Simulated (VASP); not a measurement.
# Mn (P6_3/mmc) in VASP: a series of runs

Mn is run at these levels: revPBE; tasks: single point.

Everything below comes from runs of VASP 6.6.1. Logs are shortened: lines on timing, memory, paths and dates and some standing lists are left out, and cuts for length are marked.

## (1) The cell of the first run

The structure is hexagonal, space group P6_3/mmc (No. 194). Conventional cell: a = 2.391 Å, b = 2.391 Å, c = 3.866 Å, α = 90.00°, β = 90.00°, γ = 120.00°. Mn (site symmetry -6m2) has 12 Mn at 2.38 to 2.39 Å within 3.1 Å.

## (2) Single point, revPBE (volume scaled by 0.88)

The input, INCAR:

```
SYSTEM = Mn
  ALGO = Normal
  EDIFF = 1E-6
  ENCUT = 520
  GGA = RE
  ISIF = 2
  ISMEAR = -1
  LASPH = .True.
  LCHARG = .True.
  LELF = .True.
  LREAL = .False.
  LVHAR = .True.
  LWAVE = .False.
  NBANDS = 20
  NELM = 100
  PREC = Accurate
  SIGMA = 0.1
```

The input, KPOINTS:

```
k-points
0
Gamma
  16 16 9
  0 0 0
```

The input, POSCAR:

```
Mn
1.0
    2.3912594681      0.0000000000      0.0000000000
   -1.1956297340      2.0708914464      0.0000000000
    0.0000000000      0.0000000000      3.8657247358
Mn
2
Direct
    0.3333333333      0.6666666667      0.2500000000
    0.6666666667      0.3333333333      0.7500000000
```

Potentials or basis: VASP PAW PBE potentials, release 64 (Mn_pv).

Command:

```console
$ cat potpaw_PBE.64/Mn_pv/POTCAR > POTCAR
$ mpirun -np 1 vasp_std > vasp.out
```

OUTCAR:

```text
SYSTEM = Mn
   EDIFF = 1E-6
   ENCUT = 520
   GGA = RE
   ISIF = 2
   ISMEAR = -1
   LASPH = .True.
   LREAL = .False.
   NELM = 100
   PREC = Accurate

 ion  position               nearest neighbor table
   1  0.333  0.667  0.250-   2 2.38   2 2.38   2 2.38   2 2.38   2 2.38   2 2.38
   2  0.667  0.333  0.750-   1 2.38   1 2.38   1 2.38   1 2.38   1 2.38   1 2.38

  LATTYP: Found a hexagonal cell.
 ALAT       =     2.3912594681
 C/A-ratio  =     1.6166061389

  Lattice vectors:

 A1 = (   2.3912594681,   0.0000000000,   0.0000000000)
 A2 = (  -1.1956297340,   2.0708914464,   0.0000000000)
 A3 = (   0.0000000000,   0.0000000000,   3.8657247358)

Analysis of symmetry for initial positions (statically):
=====================================================================
 Subroutine PRICEL returns:
 Original cell was already a primitive cell.

 Routine SETGRP: Setting up the symmetry group for a
 hexagonal supercell.

 Subroutine GETGRP returns: Found 24 space group operations
 (whereof 12 operations were pure point group operations)
 out of a pool of 24 trial point group operations.

The static configuration has the point symmetry D_3d.
 The point group associated with its full space group is D_6h.

Analysis of symmetry for dynamics (positions and initial velocities):
=====================================================================
 Subroutine PRICEL returns:
 Original cell was already a primitive cell.

 Routine SETGRP: Setting up the symmetry group for a
 hexagonal supercell.

 Subroutine GETGRP returns: Found 24 space group operations
 (whereof 12 operations were pure point group operations)
 out of a pool of 24 trial point group operations.

The dynamic configuration has the point symmetry D_3d.
 The point group associated with its full space group is D_6h.

 Subroutine INISYM returns: Found 24 space group operations
 (whereof 12 operations are pure point group operations),
 and found     1 'primitive' translations

----------------------------------------------------------------------------------------

                                     Primitive cell

  volume of cell :      19.1432

  direct lattice vectors                    reciprocal lattice vectors
     2.391259468  0.000000000  0.000000000     0.418189667  0.241441917  0.000000000
    -1.195629734  2.070891446  0.000000000     0.000000000  0.482883833  0.000000000
     0.000000000  0.000000000  3.865724736     0.000000000  0.000000000  0.258683706

  length of vectors
     2.391259468  2.391259468  3.865724736     0.482883833  0.482883833  0.258683706

  position of ions in fractional coordinates (direct lattice)
     0.333333333  0.666666667  0.250000000
     0.666666667  0.333333333  0.750000000

  ion indices of the primitive-cell ions
   primitive index   ion index
                 1           1
                 2           2

----------------------------------------------------------------------------------------

 KPOINTS: k-points

Automatic generation of k-mesh.
 Grid dimensions read from file:
 generate k-points for:   16   16    9

 Generating k-lattice:

  Cartesian coordinates                     Fractional coordinates (reciprocal lattice)
     0.026136854  0.015090120  0.000000000     0.062500000 -0.000000000  0.000000000
     0.000000000  0.030180240  0.000000000     0.000000000  0.062500000  0.000000000
     0.000000000  0.000000000  0.028742634     0.000000000  0.000000000  0.111111111

  Length of vectors
     0.030180240  0.030180240  0.028742634

  Shift w.r.t. Gamma in fractional coordinates (k-lattice)
     0.000000000  0.000000000  0.000000000

 Subroutine IBZKPT returns following result:
 ===========================================

 Found    150 irreducible k-points:

 Following reciprocal coordinates:
            Coordinates               Weight
  0.000000  0.000000  0.000000      1.000000
  0.062500  0.000000  0.000000      6.000000
  0.125000  0.000000  0.000000      6.000000
  0.187500  0.000000  0.000000      6.000000
  0.250000  0.000000  0.000000      6.000000
  0.312500  0.000000  0.000000      6.000000
[... 16 lines left out ...]
  0.187500  0.187500  0.000000      6.000000
  0.250000  0.187500  0.000000     12.000000
 [... further k-points ...]
   k-points           NKPTS =    150   k-points in BZ     NKDIM =    150   number of bands    NBANDS=     20
   number of dos      NEDOS =    301   number of ions     NIONS =      2
   total plane-waves  NPLWV =   9720
   dimension x,y,z NGX =    18 NGY =   18 NGZ =   30
   dimension x,y,z NGXF=    36 NGYF=   36 NGZF=   60
   ions per type =               2
   NGX,Y,Z   is equivalent  to a cutoff of  12.51, 12.51, 12.90 a.u.
   NGXF,Y,Z  is equivalent  to a cutoff of  25.03, 25.03, 25.80 a.u.
 SYSTEM =  Mn
   PREC   = accura    normal or accurate (medium, high low for compatibility)
   ISTART =      0    job   : 0-new  1-cont  2-samecut
   ICHARG =      2    charge: 1-file 2-atom 10-const
   ISPIN  =      1    spin polarized calculation?
   LNONCOLLINEAR =      F non collinear calculations
   LSORBIT =      F    spin-orbit coupling
   LASPH  =      T    aspherical Exc in radial PAW
   ENCUT  =  520.0 eV  38.22 Ry    6.18 a.u.   4.45  4.45  7.19*2*pi/ulx,y,z
   NELM   =    100;   NELMIN=  2; NELMDL= -5     # of ELM steps
   EDIFF  = 0.1E-05   stopping-criterion for ELM
   LREAL  =      F    real-space projection
   EDIFFG = 0.1E-04   stopping-criterion for IOM
   NSW    =      0    number of steps for IOM
   IBRION =     -1    ionic relax: 0-MD 1-quasi-New 2-CG
   NFREE  =      0    steps in history (QN), initial steepest desc. (CG)
   ISIF   =      2    stress and relaxation
   ISYM   =      2    0-nonsym 1-usesym 2-fastsym
   POTIM  = 0.5000    time-step for ionic-motion
   TEBEG  =    0.0;   TEEND  =   0.0 temperature during run
   PSTRESS=    0.0 pullay stress
   NELECT =      26.0000    total number of electrons
   NUPDOWN=      -1.0000    fix difference up-down
   EMIN   =  10.00;   EMAX   =-10.00  energy-range for DOS
   EFERMI =   0.00;   METHOD = LEGACY
   ISMEAR =    -1;   SIGMA  =   0.10  broadening in eV -4-tet -1-fermi 0-gaus
   EFERMI_NEDOS =   21; number of points for ismear=-14 and -15
   IALGO  =     38    algorithm
   IMIX   =      4    mixing-type and parameters
     AMIX     =   0.40;   BMIX     =  1.00
     AMIX_MAG =   1.60;   BMIX_MAG =  1.00
  volume/ion in A,a.u.               =       9.57        64.59
  Fermi-wavevector in a.u.,A,eV,Ry     =   1.812985  3.426046 44.721205  3.286916
  Thomas-Fermi vector in A             =   2.871118
   LORBIT       =      0    0 simple, 1 ext, 2 COOP (PROOUT), +10 PAW based schemes
   GGA     = RE    functional components
   LHFCALC =     F    Hartree Fock is set to
   AEXX    =    0.0000 exact exchange contribution
   IVDW    =     0    specifies the selected vdW correction
   LEPSILON=     F    determine dielectric tensor
   LRPA    =     F    only Hartree local field effects (RPA)
 non-spin polarized calculation
  energy-cutoff  :      520.00
  volume of cell :       19.14
 maximum number of plane-waves:       543
 NGX is ok and might be reduce to    18
   NGX =  9   NGY =  9   NGZ = 15

 number of electron      25.9999978 magnetization

 Free energy of the ion-electron system (eV)
  ---------------------------------------------------
  ext. energy  EPLUGINS =         0.00000000
  ---------------------------------------------------
  free energy    TOTEN  =       -16.73982299 eV

  energy without entropy =      -16.65950557  energy(sigma->0) =      -16.69966428

 E-fermi :  12.1805     XC(G=0): -14.6461

 val. band max:       12.1773137986   @ k =   0.4375   0.0625   0.3333
 cond. band min:      12.1826799825   @ k =   0.1875   0.0625   0.3333
 fundamental gap:      0.0053661839
 Fermi energy:        12.1805214635

 k-point     1 :       0.0000    0.0000    0.0000
  band No.  band energies     occupation
      1     -36.3673      2.00000
      2     -35.4119      2.00000
      3     -35.4119      2.00000
      4     -35.2641      2.00000
      5     -35.2641      2.00000
      6     -35.2445      2.00000
[... 12 lines left out ...]
     19      22.8988      0.00000
     20      33.6956      0.00000

 k-point     2 :       0.0625    0.0000    0.0000
  band No.  band energies     occupation
      1     -36.3531      2.00000
      2     -35.4431      2.00000
      3     -35.4219      2.00000
      4     -35.2965      2.00000
      5     -35.2684      2.00000
      6     -35.2497      2.00000
[... 12 lines left out ...]
     19      22.8926      0.00000
     20      33.5574      0.00000

 k-point     3 :       0.1250    0.0000    0.0000
  band No.  band energies     occupation
      1     -36.3116      2.00000
      2     -35.5322      2.00000
      3     -35.4499      2.00000
      4     -35.3878      2.00000
      5     -35.2813      2.00000
      6     -35.2655      2.00000
[... 12 lines left out ...]
     19      22.8790      0.00000
     20      32.6840      0.00000

 k-point     4 :       0.1875    0.0000    0.0000
  band No.  band energies     occupation
      1     -36.2464      2.00000
      2     -35.6664      2.00000
      3     -35.5212      2.00000
      4     -35.4904      2.00000
      5     -35.3017      2.00000
      6     -35.2923      2.00000
[... 12 lines left out ...]
     19      22.8685      0.00000
     20      30.6661      0.00000

 k-point     5 :       0.2500    0.0000    0.0000
  band No.  band energies     occupation
      1     -36.1630      2.00000
      2     -35.8257      2.00000
      3     -35.6738      2.00000
      4     -35.5368      2.00000
      5     -35.3302      2.00000
      6     -35.3269      2.00000
[... 12 lines left out ...]
     19      22.8486      0.00000
     20      28.2743      0.00000

 k-point     6 :       0.3125    0.0000    0.0000
  band No.  band energies     occupation
      1     -36.0691      2.00000
      2     -35.9855      2.00000
      3     -35.8220      2.00000
      4     -35.5819      2.00000
      5     -35.3785      2.00000
      6     -35.3530      2.00000
[... 12 lines left out ...]
     19      22.6350      0.00000
     20      26.1900      0.00000

 k-point     7 :       0.3750    0.0000    0.0000
  band No.  band energies     occupation
      1     -36.1210      2.00000
      2     -35.9754      2.00000
      3     -35.9448      2.00000
      4     -35.6195      2.00000
      5     -35.4333      2.00000
      6     -35.3756      2.00000
[... 12 lines left out ...]
     19      22.6941      0.00000
     20      25.2815      0.00000
[... 277 lines left out ...]
 k-point    20 :       0.3125    0.1250    0.0000
  band No.  band energies     occupation
      1     -36.0956      2.00000
      2     -35.9479      2.00000
      3     -35.9460      2.00000
      4     -35.6647      2.00000
      5     -35.4517      2.00000
      6     -35.4483      2.00000
[... 12 lines left out ...]
     19      23.2520      0.00000
     20      25.2955      0.00000

 k-point    21 :       0.3750    0.1250    0.0000
  band No.  band energies     occupation
      1     -36.1771      2.00000
      2     -36.0006      2.00000
      3     -35.8687      2.00000
      4     -35.7061      2.00000
      5     -35.5050      2.00000
      6     -35.4687      2.00000
[... 12 lines left out ...]
     19      24.7584      0.00000
     20      25.7010      0.00000

 k-point    22 :       0.4375    0.1250    0.0000
  band No.  band energies     occupation
      1     -36.2056      2.00000
      2     -36.0190      2.00000
      3     -35.8350      2.00000
      4     -35.7207      2.00000
      5     -35.5301      2.00000
      6     -35.4759      2.00000
[... 12 lines left out ...]
     19      25.6187      0.00000
     20      26.1626      0.00000

 k-point    23 :       0.1875    0.1875    0.0000
  band No.  band energies     occupation
      1     -36.0462      2.00000
      2     -35.9063      2.00000
      3     -35.8961      2.00000
      4     -35.5896      2.00000
      5     -35.4417      2.00000
      6     -35.3908      2.00000
[... 12 lines left out ...]
     19      23.1236      0.00000
     20      26.9392      0.00000

 k-point    24 :       0.2500    0.1875    0.0000
  band No.  band energies     occupation
      1     -36.0227      2.00000
      2     -35.9566      2.00000
      3     -35.9478      2.00000
      4     -35.6629      2.00000
      5     -35.4974      2.00000
      6     -35.4445      2.00000
[... 12 lines left out ...]
     19      23.0818      0.00000
     20      25.2643      0.00000

 [... further k-points ...]
[... 5 lines left out ...]
  --------------------------------------------------------------------------------------
  -------------------------------------------------------------------------------------
  Total        5.4010864      5.4010864      5.3842577      0.0000000      0.0000000      0.0000000
  in kB      452.0398721    452.0398721    450.6314113      0.0000000      0.0000000      0.0000000
  external PRESSURE =     451.5703851 kB  Pullay stress =       0.0000000 kB

 VOLUME and BASIS-vectors are now :
 -----------------------------------------------------------------------------
  energy-cutoff  :      520.00
  volume of cell :       19.14
      direct lattice vectors                 reciprocal lattice vectors
     2.391259468  0.000000000  0.000000000     0.418189667  0.241441917  0.000000000
    -1.195629734  2.070891446  0.000000000     0.000000000  0.482883833  0.000000000
     0.000000000  0.000000000  3.865724736     0.000000000  0.000000000  0.258683706

 POSITION                                       TOTAL-FORCE (eV/Angst)
 -----------------------------------------------------------------------------------
     -0.00000      1.38059      0.96643        -0.000000      0.000000      0.000000
      1.19563      0.69030      2.89929         0.000000     -0.000000      0.000000
 -----------------------------------------------------------------------------------
    total drift:                                0.000000     -0.000000      0.000000

  FREE ENERGIE OF THE ION-ELECTRON SYSTEM (eV)
  ---------------------------------------------------
  free  energy   TOTEN  =       -16.7398229883 eV

  energy  without entropy=      -16.6595055689  energy(sigma->0) =      -16.69966428
```

Run time: 26 s. Hardware: 1 thread of AMD EPYC 9R45 (Zen 5), shared host; peak memory 0.13 GiB.

What came out:

- Free energy: -16.7398 eV
- Pressure: 45.2 GPa
- Band gap on the k mesh: zero (band 13 reaches 13.33 eV, above the bottom of band 14 at 11.02 eV)

Levels at points of the mesh, in eV from the Fermi level:
```tsv
k point	band 9	band 10	band 11	band 12	band 13	band 14	band 15	band 16	band 17	band 18
(0.00, 0.00, 0.00)	-1.14	-1.14	-1.14	-0.57	-0.57	0.04	0.04	0.95	1.88	1.88
(0.50, 0.00, 0.00)	-4.32	-1.42	-1.39	-1.07	-0.47	2.13	2.31	2.39	4.17	6.57
```

Caveat: the PAW data sets were made with another functional, which shifts forces and pressure a little; the run has no spin polarisation.

## (3) Single point, revPBE (volume scaled by 0.92)

The input, INCAR:

```
ALGO = Normal
EDIFF = 1E-7
ENCUT = 520
GGA = RE
ISIF = 2
ISMEAR = -1
LASPH = True
LCHARG = False
LREAL = False
LWAVE = False
NBANDS = 20
NELM = 60
PREC = Accurate
SIGMA = 0.1
```

The input, KPOINTS:

```
k-points
0
Gamma
  16 16 9
```

The input, POSCAR:

```
Mn
1.0
    2.4269551705      0.0000000000      0.0000000000
   -1.2134775852      2.1018048315      0.0000000000
    0.0000000000      0.0000000000      3.9234306274
Mn
2
Direct
    0.3333333333      0.6666666667      0.2500000000
    0.6666666667      0.3333333333      0.7500000000
```

Potentials or basis: VASP PAW PBE potentials, release 64 (Mn_pv).

Command:

```console
$ cat potpaw_PBE.64/Mn_pv/POTCAR > POTCAR
$ mpirun -np 1 vasp_std > vasp.out
```

Run time: 32 s. Hardware: 1 thread of AMD EPYC 9R45 (Zen 5), shared host; peak memory 0.13 GiB.

Results (log left out):

* Free energy: -16.9347 eV
* Pressure: 26.8 GPa
* Band gap on the k mesh: zero (band 13 reaches 12.58 eV, above the bottom of band 14 at 10.41 eV)

Stress tensor (GPa, compression positive):
```
26.86  0.00  0.00
 0.00 26.86  0.00
 0.00  0.00 26.78
```

Levels at points of the mesh, in eV from the Fermi level:
```csv
k point,band 10,band 11,band 12,band 13,band 14,band 15,band 16,band 17
"(0.00, 0.00, 0.00)",-1.06,-1.06,-0.53,-0.53,0.04,0.04,0.85,1.77
"(0.50, 0.00, 0.00)",-1.40,-1.29,-1.01,-0.45,2.00,2.17,2.24,3.93
```

Caveat: the PAW data sets were made with another functional, which shifts forces and pressure a little; the run has no spin polarisation. Spin polarisation is off, so any magnetic state and its effect on volume and gap are missing.
